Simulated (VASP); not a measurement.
Set up this calculation in VASP 6.6.1, as the native input.

```
Task                   : single point
Functional             : PBE
Potentials or basis    : VASP PAW PBE potentials, release 64 (Mn_pv)
Cutoff                 : 520 eV
k mesh                 : 16 × 16 × 5
Occupations            : fermi-dirac, width 0.1 eV
Spin                   : no spin polarisation
Dipole correction      : no
Further INCAR settings : ALGO = Normal; EDIFF = 1e-06; NBANDS = 34
```

The structure of Mn lies in POSCAR:

```
Mn
1.0
    2.5805785837      0.0000000000      0.0000000000
   -1.2902892918      2.2348466100      0.0000000000
    0.0000000000      0.0000000000      8.3269089121
Mn
4
Direct
    1.0000000000      1.0000000000      0.0000000000
    1.0000000000      1.0000000000      0.5000000000
    0.3333333333      0.6666666667      0.2500000000
    0.6666666667      0.3333333333      0.7500000000
```

This isn't the form of Mn at room conditions, which is a 58-atom cubic cell.

The input as run:

INCAR

```
SYSTEM = Mn
ALGO = Normal ; EDIFF = 1E-6
ENCUT = 520 ; GGA = PE
ISIF = 2 ; ISMEAR = -1
LASPH = .TRUE. ; LCHARG = .FALSE.
LREAL = .FALSE. ; LWAVE = .FALSE.
NBANDS = 34 ; NELM = 80
PREC = Accurate ; SIGMA = 0.1
```

KPOINTS

```
k-points
0
G
  16 16 5
  0 0 0
```

Potentials or basis: VASP PAW PBE potentials, release 64 (Mn_pv).

The run is started by

```console
$ cat potpaw_PBE.64/Mn_pv/POTCAR > POTCAR
$ mpirun -np 1 vasp_std > vasp.out
```

Results of the run:

```
Pressure               : -24.5 GPa
Band gap on the k mesh : zero (bands 26 and 27 overlap by 1.87 eV)
```

Caveat: the cell stands under tension; the run has no spin polarisation.

Wall time 70 s on 1 thread of AMD EPYC 9R45 96-Core Processor (Zen 5), with other jobs on the host, peak memory 0.2 GiB.
